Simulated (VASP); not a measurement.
Runs of VASP 6.6.1 on ZrZnN. The structure is that of space group P-6m2 (No. 187), or close to it. The cells are those of the table. The cell was generated, and may not be a known phase.

```tsv
task	cell	k mesh	cutoff (eV)	gap on the mesh (eV)	pressure (GPa)	relaxed volume (Å³/atom)
single point	a = 3.560, b = 3.560, c = 5.970 Å, angles 90.0, 90.0, 120.0°, 3 atoms	6 × 6 × 4	520	none	0.2	-
relaxation of cell and atoms	relaxed from a = 3.560, b = 3.560, c = 5.970 Å, angles 90.0, 90.0, 120.0°, 3 atoms	18 × 18 × 8	600	none	0.0	(b)
single point	a = 3.385, b = 3.385, c = 4.391 Å, angles 90.0, 90.0, 120.0°, 3 atoms	6 × 6 × 4	520	none	58.5	-
relaxation of cell and atoms	relaxed from a = 3.385, b = 3.385, c = 4.391 Å, angles 90.0, 90.0, 120.0°, 3 atoms	6 × 6 × 4	600	none	0.0	21.43
single point	a = 3.571, b = 3.571, c = 5.873 Å, angles 90.0, 90.0, 120.0°, 3 atoms	18 × 18 × 8	520	none	(a)	-
```

Alike in all rows: level PBE; potentials or basis VASP PAW PBE potentials, release 64 (Zr_sv, Zn, N); no spin polarisation; smearing gaussian 0.1 eV.

Task: Estimate the missing entries.

Result: (a) 0.1; (b) 21.62.

Caveats: the stress differs along the axes, from 33 to 108 GPa (at least some runs); the volume moved by over 15 % at a fixed basis, so the end points are rough (at least some runs).

A k mesh can miss the band edges, and the runs leave out spin-orbit coupling on Zr.

A gap of «none» marks levels without a gap at the run's occupations.

Wall time of the runs with 3 atoms in the input: PBE single point (3 runs), 53 s to 6.4 min each; PBE cell relaxation (2 runs), 5.2 to 18 min each. They ran on one MPI rank of AMD EPYC 7R13. Launch command: `mpirun -np 1 vasp_std > vasp.out`. Each time covers all that its run computed. The hosts were shared with other jobs, which can slow a run.
